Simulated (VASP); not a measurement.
# Ge5H2 in VASP: notebook, part 2 of 2

VASP 6.6.1. Earlier steps stand in the parts before.

### Step 3. Single point, LDA

Contents of INCAR:

```
SYSTEM = Ge5H2
PREC     = Accurate       ! precision mode
ENCUT    = 520            ! plane-wave cutoff, eV
EDIFF    = 1E-6           ! SCF threshold, eV
ISMEAR   = 0              ! smearing method
SIGMA    = 0.05           ! smearing width, eV
LREAL    = Auto         
LASPH    = .TRUE.         ! aspherical terms in the spheres
NELM     = 80             ! most SCF steps
ALGO     = Normal         ! electronic algorithm
ISIF     = 2              ! what is computed and relaxed
LWAVE    = .FALSE.        ! write WAVECAR
LCHARG   = .FALSE.        ! write CHGCAR
LDIPOL   = .TRUE.       
IDIPOL   = 3            
DIPOL    = 0.5 0.5 0.342
GGA      = CA             ! functional
NBANDS   = 164            ! bands
KPAR     = 2            
NCORE    = 2
```

Contents of KPOINTS:

```
regular mesh
0
G
  3 3 1
  0 0 0
```

Contents of POSCAR:

```
Ge5H2
1.0
    7.9504584305      0.0000000000      0.0000000000
    0.0000000000      7.9504584305      0.0000000000
    0.0000000000      0.0000000000     19.3782629924
Ge H
20 8
Direct
    0.5000000000      0.5000000000      0.2531929680
    0.5000000000      0.0000000000      0.2531929680
    0.0000000000      0.5000000000      0.2531929680
    0.0000000000      0.0000000000      0.2531929680
    0.7500000000      0.5000000000      0.3257204060
    0.7500000000      0.0000000000      0.3257204060
    0.2500000000      0.5000000000      0.3257204060
    0.2500000000      0.0000000000      0.3257204060
    0.7439283473      0.7489393855      0.4012967882
    0.7439283473      0.2510606145      0.4012967882
    0.2610324014      0.7481622420      0.3953964417
    0.2610324014      0.2518377580      0.3953964417
    0.0041599893      0.7452271011      0.4730001398
    0.0041599893      0.2547728989      0.4730001398
    0.4932675370      0.7495651429      0.4773318023
    0.4932675370      0.2504348571      0.4773318023
    0.1492681732      0.0000000000      0.5062609423
    0.1522390331      0.5000000000      0.5179750986
    0.4365972204      0.0000000000      0.5519471727
    0.4501054666      0.5000000000      0.5546389602
    0.5090621173      0.6542935074      0.2055986752
    0.5090621173      0.3457064926      0.2055986752
    0.5090621173      0.1542935074      0.2055986752
    0.5090621173     -0.1542935074      0.2055986752
   -0.0090621173      0.3457064926      0.2055986752
   -0.0090621173      0.6542935074      0.2055986752
   -0.0090621173     -0.1542935074      0.2055986752
   -0.0090621173      0.1542935074      0.2055986752
```

Potentials or basis: VASP PAW LDA potentials, release 64 (Ge_d, H).

Command:

```sh
$ cat potpaw_LDA.64/Ge_d/POTCAR potpaw_LDA.64/H/POTCAR > POTCAR
$ mpirun -np 4 vasp_std > vasp.out
```

OUTCAR:

```text
SYSTEM = Ge5H2
   PREC = Accurate
   ENCUT = 520
   EDIFF = 1E-6
   ISMEAR = 0
   LREAL = Auto
   LASPH = .TRUE.
   NELM = 80
   ISIF = 2
   GGA = CA

 ion  position               nearest neighbor table
   1  0.500  0.500  0.253-  21 1.54  22 1.54   5 2.43   7 2.43
   2  0.500  0.000  0.253-  23 1.54  24 1.54   6 2.43   8 2.43
   3  0.000  0.500  0.253-  25 1.54  26 1.54   5 2.43   7 2.43
   4  0.000  0.000  0.253-  27 1.54  28 1.54   6 2.43   8 2.43
   5  0.750  0.500  0.326-   1 2.43   3 2.43   9 2.46  10 2.46
   6  0.750  0.000  0.326-   2 2.43   4 2.43   9 2.48  10 2.48
[... 8 lines left out ...]
  15  0.493  0.750  0.477-  11 2.44   9 2.48  19 2.50  20 2.51
[... 888 lines left out ...]
  external PRESSURE =       0.3477414 kB  Pullay stress =       0.0000000 kB

 VOLUME and BASIS-vectors are now :
 -----------------------------------------------------------------------------
  energy-cutoff  :      520.00
  volume of cell :     1224.90
      direct lattice vectors                 reciprocal lattice vectors
     7.950458431  0.000000000  0.000000000     0.125778911  0.000000000  0.000000000
     0.000000000  7.950458431  0.000000000     0.000000000  0.125778911  0.000000000
     0.000000000  0.000000000 19.378262992     0.000000000  0.000000000  0.051604212

 POSITION                                       TOTAL-FORCE (eV/Angst)
 -----------------------------------------------------------------------------------
      3.97523      3.97523      4.90644         0.025076      0.000000      0.225372
      3.97523      0.00000      4.90644         0.021692      0.000000      0.235927
      0.00000      3.97523      4.90644        -0.062032      0.000000      0.238809
      0.00000      0.00000      4.90644        -0.088295      0.000000      0.245360
      5.96284      3.97523      6.31190         0.033805      0.000000      0.242912
      5.96284      0.00000      6.31190         0.106627      0.000000      0.361139
[... 20 lines left out ...]
      7.87841      6.72375      3.98415         0.041020      0.006897      0.012181
      7.87841      1.22670      3.98415         0.041020     -0.006897      0.012181
 -----------------------------------------------------------------------------------
    total drift:                                0.001545      0.000000     -0.014982

  FREE ENERGIE OF THE ION-ELECTRON SYSTEM (eV)
  ---------------------------------------------------
  free  energy   TOTEN  =      -124.3182415121 eV

  energy  without entropy=     -124.3182415118  energy(sigma->0) =     -124.31824151

 vacuum level on the upper side and lower side of the slab         3.442         3.232
```

OSZICAR:

```text
N       E                     dE             d eps       ncg     rms          rms(c)
DAV:   1     0.373349412030E+04    0.37335E+04   -0.14004E+05  1612   0.316E+03
DAV:   2     0.672123647105E+03   -0.30614E+04   -0.29879E+04  1576   0.853E+02
DAV:   3    -0.487472528702E+02   -0.72087E+03   -0.69725E+03  1784   0.255E+02
DAV:   4    -0.124802927527E+03   -0.76056E+02   -0.74934E+02  1480   0.935E+01
[... 18 lines left out ...]
DAV:  23    -0.124318229091E+03   -0.15133E-04   -0.12749E-06   920   0.112E-02    0.521E-04
DAV:  24    -0.124318235770E+03   -0.66790E-05   -0.67413E-07   904   0.529E-03    0.397E-04
DAV:  25    -0.124318238910E+03   -0.31397E-05   -0.39825E-07   912   0.434E-03    0.329E-04
DAV:  26    -0.124318240710E+03   -0.17994E-05   -0.21297E-07   864   0.485E-03    0.175E-04
DAV:  27    -0.124318241512E+03   -0.80251E-06   -0.11147E-07   856   0.197E-03
   1 F= -.12431824E+03 E0= -.12431824E+03  d E =-.288862E-09
```

stdout:

```text
POSCAR found type information on POSCAR GeH
 POSCAR found :  2 types and      28 ions
 scaLAPACK will be used
 LDA part: xc-table for (Slater(with rela. corr.)+CA(PZ))
 , standard interpolation
 POSCAR, INCAR and KPOINTS ok, starting setup
 FFT: planning ... GRIDC
 FFT: planning ... GRID_SOFT
 FFT: planning ... GRID
 WAVECAR not read
 entering main loop
```

Run time: 19 min. Hardware: 4 MPI ranks of Oxide Virtual Turin-like, shared host; peak memory 0.58 GiB.

Results:

```
Free energy            : -124.3182 eV
Largest force          : 0.828 eV/Å
Band gap on the k mesh : 0.42 eV
```

Forces on the atoms (eV/Å):
```
Ge   0.025  0.000  0.225
Ge   0.022  0.000  0.236
Ge  -0.062  0.000  0.239
Ge  -0.088  0.000  0.245
Ge   0.034  0.000  0.243
Ge   0.107  0.000  0.361
Ge  -0.066  0.000 -0.826
Ge  -0.060  0.000 -0.578
Ge   0.009 -0.008  0.011
Ge   0.009  0.008  0.011
Ge  -0.003  0.010 -0.007
Ge  -0.003 -0.010 -0.007
Ge  -0.009  0.025 -0.007
Ge  -0.009 -0.025 -0.007
Ge   0.016 -0.009 -0.011
Ge   0.016  0.009 -0.011
Ge  -0.024  0.000  0.193
Ge   0.025  0.000 -0.351
Ge   0.017  0.000 -0.011
Ge   0.005  0.000  0.034
H   -0.026 -0.013 -0.009
H   -0.026  0.013 -0.009
H   -0.026 -0.003  0.002
H   -0.026  0.003  0.002
H    0.032  0.015  0.003
H    0.032 -0.015  0.003
H    0.041  0.007  0.012
H    0.041 -0.007  0.012
```

Levels at points of the mesh, in eV from the valence-band top:
```csv
k point,band 141,band 142,band 143,band 144,band 145,band 146,band 147,band 148
"(0.00, 0.00, 0.00)",-0.81,-0.49,-0.43,-0.18,0.42,0.52,0.74,1.16
```

### Step 4. Single point, LDA

Contents of INCAR:

```
SYSTEM = Ge5H2
  PREC = Accurate
  ENCUT = 520
  EDIFF = 1E-6
  ISMEAR = 0
  SIGMA = 0.05
  LREAL = Auto
  LASPH = .TRUE.
  NELM = 60
  ALGO = Normal
  ISIF = 2
  LWAVE = .FALSE.
  LCHARG = .TRUE.
  LDIPOL = .TRUE.
  IDIPOL = 3
  DIPOL = 0.5 0.5 0.340
  GGA = CA
  LVHAR = .TRUE.
  LVACPOTAV = .TRUE.
  NBANDS = 164
  KPAR = 2
  NCORE = 2
```

Contents of KPOINTS:

```
Automatic mesh
0
G
  3 3 1
  0 0 0
```

Contents of POSCAR:

```
Ge5H2
1.0
    7.9504584305      0.0000000000      0.0000000000
    0.0000000000      7.9504584305      0.0000000000
    0.0000000000      0.0000000000     19.3782629924
Ge H
20 8
Direct
    0.5000000000      0.5000000000      0.2531929680
    0.5000000000      0.0000000000      0.2531929680
    0.0000000000      0.5000000000      0.2531929680
    0.0000000000      0.0000000000      0.2531929680
    0.7500000000      0.5000000000      0.3257204060
    0.7500000000      0.0000000000      0.3257204060
    0.2500000000      0.5000000000      0.3257204060
    0.2500000000      0.0000000000      0.3257204060
    0.7436954496      0.7500664690      0.3985699457
    0.7436954496      0.2499335310      0.3985699457
    0.2631527799      0.7498704379      0.3939264801
    0.2631527799      0.2501295621      0.3939264801
   -0.0041826394      0.7500919527      0.4712202017
   -0.0041826394      0.2499080473      0.4712202017
    0.4978610671      0.7497198384      0.4751718337
    0.4978610671      0.2502801616      0.4751718337
    0.1543667370      0.0000000000      0.4951144324
    0.1535416929      0.5000000000      0.4951144324
    0.4345858992      0.0000000000      0.5479196461
    0.4340758014      0.5000000000      0.5483528368
    0.5090621173      0.6542935074      0.2055986752
    0.5090621173      0.3457064926      0.2055986752
    0.5090621173      0.1542935074      0.2055986752
    0.5090621173     -0.1542935074      0.2055986752
   -0.0090621173      0.3457064926      0.2055986752
   -0.0090621173      0.6542935074      0.2055986752
   -0.0090621173     -0.1542935074      0.2055986752
   -0.0090621173      0.1542935074      0.2055986752
```

Command:

```sh
$ cat potpaw_LDA.64/Ge_d/POTCAR potpaw_LDA.64/H/POTCAR > POTCAR
$ mpirun -np 4 vasp_std > vasp.out
```

Run time: 11 min. Hardware: 4 MPI ranks of Oxide Virtual Turin-like, shared host; peak memory 0.59 GiB.

Results (log left out):

```yaml
Free_energy: -124.1690 eV
Largest_force: 0.999 eV/Å
Band_gap_on_the_k_mesh: 0.51 eV
```

Forces on the atoms (eV/Å):
```
Ge   0.086  0.000  0.179
Ge   0.088  0.000  0.178
Ge  -0.140  0.000  0.234
Ge  -0.139  0.000  0.235
Ge   0.018  0.000 -0.026
Ge   0.013  0.000 -0.031
Ge  -0.018  0.000 -0.999
Ge  -0.017  0.000 -0.980
Ge  -0.011 -0.006 -0.006
Ge  -0.011  0.006 -0.006
Ge   0.002  0.007  0.002
Ge   0.002 -0.007  0.002
Ge  -0.006  0.007 -0.009
Ge  -0.006 -0.007 -0.009
Ge   0.011 -0.003  0.006
Ge   0.011  0.003  0.006
Ge  -0.014  0.000  0.580
Ge   0.022  0.000  0.595
Ge   0.008  0.000  0.031
Ge  -0.002  0.000  0.004
H   -0.032 -0.004 -0.008
H   -0.032  0.004 -0.008
H   -0.033 -0.004 -0.008
H   -0.033  0.004 -0.008
H    0.058  0.017  0.011
H    0.058 -0.017  0.011
H    0.058  0.017  0.012
H    0.058 -0.017  0.012
```

Levels at points of the mesh, in eV from the valence-band top:
```tsv
k point	band 141	band 142	band 143	band 144	band 145	band 146	band 147	band 148
(0.00, 0.00, 0.00)	-0.72	-0.45	-0.39	-0.22	0.51	0.75	0.92	1.22
```

### Step 5. Summary

```tsv
task	cell	atoms held along some axes (from 0)	gap on the mesh (eV)	largest force (eV/Å)
relaxation of the atoms	atoms relaxed, atomic positions A	atom 16 along c; atom 17 along c	0.53	-
single point	as given, atomic positions B	-	0.42	0.83
single point	as given, atomic positions C	-	0.51	1.00
```

Alike in all rows: level LDA; potentials or basis VASP PAW LDA potentials, release 64 (Ge_d, H); no spin polarisation; k mesh 3 × 3 × 1; cutoff (eV) 520; smearing gaussian 0.05 eV.

Absolute energies hang on the potentials; compare differences alone.
